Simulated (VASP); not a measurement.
# GaN (P1) in VASP: single point with r2SCAN

Aim: the single point of GaN with r2SCAN.

All numbers are computed with VASP 6.6.1; they aren't measurements. Logs are shortened: lines on timing, memory, paths and dates and some standing lists are left out, and cuts for length are marked.

## 1. The cell of the first run

The typed cell holds 4 atoms: a = 3.124 Å, b = 3.122 Å, c = 5.111 Å, α = 87.39°, β = 93.73°, γ = 118.87°.

## 2. Single point, r2SCAN (atoms moved at random and the cell strained at random)

File POSCAR:

```
GaN
1.0
    3.1223841030      0.0320866295     -0.1021564511
   -1.5334042153      2.7180118590      0.0718805128
   -0.1659560637      0.0390218438      5.1080773842
Ga N
2 2
Direct
    0.4183039387      0.7948979224     -0.0947350459
    0.6446648596      0.2593169498      0.5519597378
    0.2760056788      0.6913723666      0.4118282523
    0.6610255229      0.2544127613      0.8809470558
```

File INCAR.step1:

```
SYSTEM = GaN
PREC = Accurate
ENCUT = 520
ISMEAR = 0
SIGMA = 0.05
LREAL = .FALSE.
LASPH = .TRUE.
NELM = 60
NBANDS = 26
GGA = PE
ALGO = Normal
EDIFF = 1E-4
LWAVE = .TRUE.
LCHARG = .FALSE.
```

File INCAR.step2:

```
SYSTEM = GaN
PREC = Accurate
ENCUT = 520
EDIFF = 1E-6
ISMEAR = 0
SIGMA = 0.05
LREAL = .FALSE.
LASPH = .TRUE.
NELM = 60
ALGO = Normal
ISIF = 2
LWAVE = .FALSE.
LCHARG = .FALSE.
METAGGA = R2SCAN
LMIXTAU = .TRUE.
NBANDS = 26
ISTART = 1
```

File KPOINTS:

```
regular mesh
0
G
  12 12 6
  0 0 0
```

Potentials or basis: VASP PAW PBE potentials, release 64 (Ga_d, N).

On the command line:

```
cat potpaw_PBE.64/Ga_d/POTCAR potpaw_PBE.64/N/POTCAR > POTCAR
cp INCAR.step1 INCAR
mpirun -np 1 vasp_std > vasp.out
cp INCAR.step2 INCAR
mpirun -np 1 vasp_std > vasp.out
```

OUTCAR:

```text
SYSTEM = GaN
   PREC = Accurate
   ENCUT = 520
   EDIFF = 1E-6
   ISMEAR = 0
   LREAL = .FALSE.
   LASPH = .TRUE.
   NELM = 60
   ISIF = 2
   METAGGA = R2SCAN
   ISTART = 1

 ion  position               nearest neighbor table
   1  0.418  0.795  0.905-   4 1.26   4 2.14   4 2.17   2 2.19   2 2.78   2 2.85
   2  0.645  0.259  0.552-   4 1.68   3 1.74   3 1.94   1 2.19   3 2.23   1 2.78   1 2.85
   3  0.276  0.691  0.412-   2 1.74   2 1.94   2 2.23
   4  0.661  0.254  0.881-   1 1.26   2 1.68   1 2.14   1 2.17

  LATTYP: Found a triclinic cell.
 ALAT       =     7.6534493808
 B/A-ratio  =     1.0744284650
 C/A-ratio  =     1.3909663977
 COS(alpha) =     0.0061801830
 COS(beta)  =     0.6805449514
 COS(gamma) =     0.7340088390

  Lattice vectors:

 A1 = (   4.8217443820,  -2.7249470733,  -5.2821143481)
 A2 = (   7.7781724213,  -2.6538386000,  -0.2761934150)
 A3 = (  -1.2570677603,  -2.8281421761, -10.1858788301)

Analysis of symmetry for initial positions (statically):
=====================================================================
 Subroutine PRICEL returns:
 Original cell was already a primitive cell.

 Routine SETGRP: Setting up the symmetry group for a
 triclinic supercell.

 Subroutine GETGRP returns: Found  1 space group operations
 (whereof  1 operations were pure point group operations)
 out of a pool of  2 trial point group operations.

The static configuration has the point symmetry C_1 .

Analysis of symmetry for dynamics (positions and initial velocities):
=====================================================================
 Subroutine PRICEL returns:
 Original cell was already a primitive cell.

 Routine SETGRP: Setting up the symmetry group for a
 triclinic supercell.

 Subroutine GETGRP returns: Found  1 space group operations
 (whereof  1 operations were pure point group operations)
 out of a pool of  2 trial point group operations.

The dynamic configuration has the point symmetry C_1 .

 Subroutine INISYM returns: Found  1 space group operations
 (whereof  1 operations are pure point group operations),
 and found     1 'primitive' translations

----------------------------------------------------------------------------------------

                                     Primitive cell

  volume of cell :      43.5528

  direct lattice vectors                    reciprocal lattice vectors
     3.122384103  0.032086629 -0.102156451     0.318716664  0.179570878  0.008982984
    -1.533404215  2.718011859  0.071880513    -0.003854798  0.365818461 -0.002919814
    -0.165956064  0.039021844  5.108077384     0.006428260 -0.001556534  0.195989111

  length of vectors
     3.124219579  3.121551499  5.110921510     0.365932652  0.365850422  0.196100681

  position of ions in fractional coordinates (direct lattice)
     0.418303939  0.794897922  0.905264954
     0.644664860  0.259316950  0.551959738
     0.276005679  0.691372367  0.411828252
     0.661025523  0.254412761  0.880947056

  ion indices of the primitive-cell ions
   primitive index   ion index
                 1           1
                 2           2
                 3           3
                 4           4

----------------------------------------------------------------------------------------

 KPOINTS: regular mesh

Automatic generation of k-mesh.
 Grid dimensions read from file:
 generate k-points for:   12   12    6

 Generating k-lattice:

  Cartesian coordinates                     Fractional coordinates (reciprocal lattice)
     0.026559722  0.014964240  0.000748582     0.083333333  0.000000000  0.000000000
    -0.000321233  0.030484872 -0.000243318    -0.000000000  0.083333333  0.000000000
     0.001071377 -0.000259422  0.032664852     0.000000000  0.000000000  0.166666667

  Length of vectors
     0.030494388  0.030487535  0.032683447

  Shift w.r.t. Gamma in fractional coordinates (k-lattice)
     0.000000000  0.000000000  0.000000000

 Subroutine IBZKPT returns following result:
 ===========================================

 Found    436 irreducible k-points:

 Following reciprocal coordinates:
            Coordinates               Weight
  0.000000  0.000000  0.000000      1.000000
  0.083333 -0.000000 -0.000000      2.000000
  0.166667 -0.000000 -0.000000      2.000000
  0.250000 -0.000000  0.000000      2.000000
  0.333333 -0.000000  0.000000      2.000000
  0.416667  0.000000  0.000000      2.000000
[... 16 lines left out ...]
  0.250000  0.166667 -0.000000      2.000000
  0.333333  0.166667 -0.000000      2.000000
 [... further k-points ...]
   k-points           NKPTS =    436   k-points in BZ     NKDIM =    436   number of bands    NBANDS=     26
   number of dos      NEDOS =    301   number of ions     NIONS =      4
   total plane-waves  NPLWV =  23040
   dimension x,y,z NGX =    24 NGY =   24 NGZ =   40
   dimension x,y,z NGXF=    48 NGYF=   48 NGZF=   80
   ions per type =               2   2
   NGX,Y,Z   is equivalent  to a cutoff of  12.77, 12.78, 13.01 a.u.
   NGXF,Y,Z  is equivalent  to a cutoff of  25.54, 25.56, 26.02 a.u.
 SYSTEM =  GaN
   PREC   = accura    normal or accurate (medium, high low for compatibility)
   ISTART =      1    job   : 0-new  1-cont  2-samecut
   ICHARG =      0    charge: 1-file 2-atom 10-const
   ISPIN  =      1    spin polarized calculation?
   LNONCOLLINEAR =      F non collinear calculations
   LSORBIT =      F    spin-orbit coupling
   LASPH  =      T    aspherical Exc in radial PAW
   ENCUT  =  520.0 eV  38.22 Ry    6.18 a.u.   5.81  5.80  9.50*2*pi/ulx,y,z
   NELM   =     60;   NELMIN=  2; NELMDL=  0     # of ELM steps
   EDIFF  = 0.1E-05   stopping-criterion for ELM
   LREAL  =      F    real-space projection
   EDIFFG = 0.1E-04   stopping-criterion for IOM
   NSW    =      0    number of steps for IOM
   IBRION =     -1    ionic relax: 0-MD 1-quasi-New 2-CG
   NFREE  =      0    steps in history (QN), initial steepest desc. (CG)
   ISIF   =      2    stress and relaxation
   ISYM   =      2    0-nonsym 1-usesym 2-fastsym
   POTIM  = 0.5000    time-step for ionic-motion
   TEBEG  =    0.0;   TEEND  =   0.0 temperature during run
   PSTRESS=    0.0 pullay stress
   NELECT =      36.0000    total number of electrons
   NUPDOWN=      -1.0000    fix difference up-down
   EMIN   =  10.00;   EMAX   =-10.00  energy-range for DOS
   EFERMI =   0.00;   METHOD = LEGACY
   ISMEAR =     0;   SIGMA  =   0.05  broadening in eV -4-tet -1-fermi 0-gaus
   EFERMI_NEDOS =   21; number of points for ismear=-14 and -15
   IALGO  =     38    algorithm
   IMIX   =      4    mixing-type and parameters
     AMIX     =   0.40;   BMIX     =  1.00
     AMIX_MAG =   1.60;   BMIX_MAG =  1.00
  volume/ion in A,a.u.               =      10.89        73.48
  Fermi-wavevector in a.u.,A,eV,Ry     =   1.536397  2.903370 32.116784  2.360517
  Thomas-Fermi vector in A             =   2.643052
   LORBIT       =      0    0 simple, 1 ext, 2 COOP (PROOUT), +10 PAW based schemes
   METAGGA = R2SCAN    functional components
   LHFCALC =     F    Hartree Fock is set to
   AEXX    =    0.0000 exact exchange contribution
   IVDW    =     0    specifies the selected vdW correction
   LEPSILON=     F    determine dielectric tensor
   LRPA    =     F    only Hartree local field effects (RPA)
 non-spin polarized calculation
 Gauss-broadening in eV      SIGMA  =   0.05
  energy-cutoff  :      520.00
  volume of cell :       43.55
 maximum number of plane-waves:      1191
   NGX = 11   NGY = 11   NGZ = 19

 number of electron      36.0000002 magnetization

 Free energy of the ion-electron system (eV)
  ---------------------------------------------------
  ext. energy  EPLUGINS =         0.00000000
  ---------------------------------------------------
  free energy    TOTEN  =       -29.26198820 eV

  energy without entropy =      -29.26198820  energy(sigma->0) =      -29.26198820

 E-fermi :   7.1303     XC(G=0): -12.7171

 val. band max:        6.9322441251   @ k =   0.0000   0.0000   0.5000
 cond. band min:       7.4496453700   @ k =   0.0000   0.0000   0.0000
 fundamental gap:      0.5174012448
 Fermi energy:         7.1302935128

 k-point     1 :       0.0000    0.0000    0.0000
  band No.  band energies     occupation
      1     -16.6384      2.00000
      2     -11.6565      2.00000
      3     -11.6302      2.00000
      4     -10.8307      2.00000
      5     -10.6365      2.00000
      6     -10.3529      2.00000
[... 18 lines left out ...]
     25      18.9775      0.00000
     26      19.3968      0.00000

 k-point     2 :       0.0833   -0.0000   -0.0000
  band No.  band energies     occupation
      1     -16.6023      2.00000
      2     -11.6665      2.00000
      3     -11.6232      2.00000
      4     -10.7714      2.00000
      5     -10.6197      2.00000
      6     -10.3540      2.00000
[... 18 lines left out ...]
     25      18.7076      0.00000
     26      19.6266      0.00000

 k-point     3 :       0.1667   -0.0000   -0.0000
  band No.  band energies     occupation
      1     -16.5032      2.00000
      2     -11.6808      2.00000
      3     -11.6167      2.00000
      4     -10.6309      2.00000
      5     -10.5593      2.00000
      6     -10.3414      2.00000
[... 18 lines left out ...]
     25      19.0744      0.00000
     26      20.1473      0.00000

 k-point     4 :       0.2500   -0.0000    0.0000
  band No.  band energies     occupation
      1     -16.3669      2.00000
      2     -11.6945      2.00000
      3     -11.6109      2.00000
      4     -10.5521      2.00000
      5     -10.4672      2.00000
      6     -10.1990      2.00000
[... 18 lines left out ...]
     25      19.5503      0.00000
     26      20.2373      0.00000
[... 496 lines left out ...]
      1     -16.2266      2.00000
      2     -11.7300      2.00000
      3     -11.4617      2.00000
      4     -10.5863      2.00000
      5     -10.4020      2.00000
      6     -10.0869      2.00000
[... 18 lines left out ...]
     25      18.5113      0.00000
     26      19.3658      0.00000

 k-point    23 :       0.2500    0.1667   -0.0000
  band No.  band energies     occupation
      1     -16.1147      2.00000
      2     -11.7444      2.00000
      3     -11.4596      2.00000
      4     -10.5420      2.00000
      5     -10.4222      2.00000
      6      -9.8089      2.00000
[... 18 lines left out ...]
     25      18.2504      0.00000
     26      20.1587      0.00000

 k-point    24 :       0.3333    0.1667   -0.0000
  band No.  band energies     occupation
      1     -16.0486      2.00000
      2     -11.7507      2.00000
      3     -11.4876      2.00000
      4     -10.5094      2.00000
      5     -10.4386      2.00000
      6      -9.5966      2.00000
[... 18 lines left out ...]
     25      18.2056      0.00000
     26      20.6877      0.00000

 [... further k-points ...]

------------------------ aborting loop because EDIFF is reached ----------------------------------------

  FORCE on cell =-STRESS in cart. coord.  units (eV):
  Direction    XX          YY          ZZ          XY          YZ          ZX
  --------------------------------------------------------------------------------------
  -------------------------------------------------------------------------------------
  Total        0.2599252     77.7153469     16.5818265      4.3617954     -7.0295728      0.1205739
  in kB        9.5618672   2858.9139023    609.9955328    160.4573367   -258.5968448      4.4355508
  external PRESSURE =    1159.4904341 kB  Pullay stress =       0.0000000 kB

 VOLUME and BASIS-vectors are now :
 -----------------------------------------------------------------------------
  energy-cutoff  :      520.00
  volume of cell :       43.55
      direct lattice vectors                 reciprocal lattice vectors
     3.122384103  0.032086629 -0.102156451     0.318716664  0.179570878  0.008982984
    -1.533404215  2.718011859  0.071880513    -0.003854798  0.365818461 -0.002919814
    -0.165956064  0.039021844  5.108077384     0.006428260 -0.001556534  0.195989111

 POSITION                                       TOTAL-FORCE (eV/Angst)
 -----------------------------------------------------------------------------------
     -0.06303      2.20929      4.63857        -2.801599    -59.273166     10.802154
      1.52365      0.74705      2.77224        -0.518488      5.997595    -11.847339
     -0.26670      1.90408      2.12515         0.661730     -3.995491     -0.203496
      1.52766      0.74708      4.45071         2.658357     57.271063      1.248681
 -----------------------------------------------------------------------------------
    total drift:                               -0.004954     -0.002157      0.009102

  FREE ENERGIE OF THE ION-ELECTRON SYSTEM (eV)
  ---------------------------------------------------
  free  energy   TOTEN  =       -29.2619882000 eV

  energy  without entropy=      -29.2619882000  energy(sigma->0) =      -29.26198820
```

Run time: 11 min. Hardware: 1 thread of AMD EPYC 9R45 (Zen 5), shared host; peak memory 0.46 GiB.

What came out:

```
Free energy            : -29.2620 eV
Pressure               : 115.9 GPa
Largest force          : 60.315 eV/Å
Band gap on the k mesh : 0.52 eV, indirect (least direct gap 0.58 eV)
```

Forces on the atoms (eV/Å):
```
Ga   -2.802 -59.273  10.802
Ga   -0.518   5.998 -11.847
N     0.662  -3.995  -0.203
N     2.658  57.271   1.249
```

Caveat: the cell differs from its parent crystal (atoms moved at random and the cell strained at random); the PAW data sets were made with another functional, which shifts forces and pressure a little. A k mesh can miss the band edges.
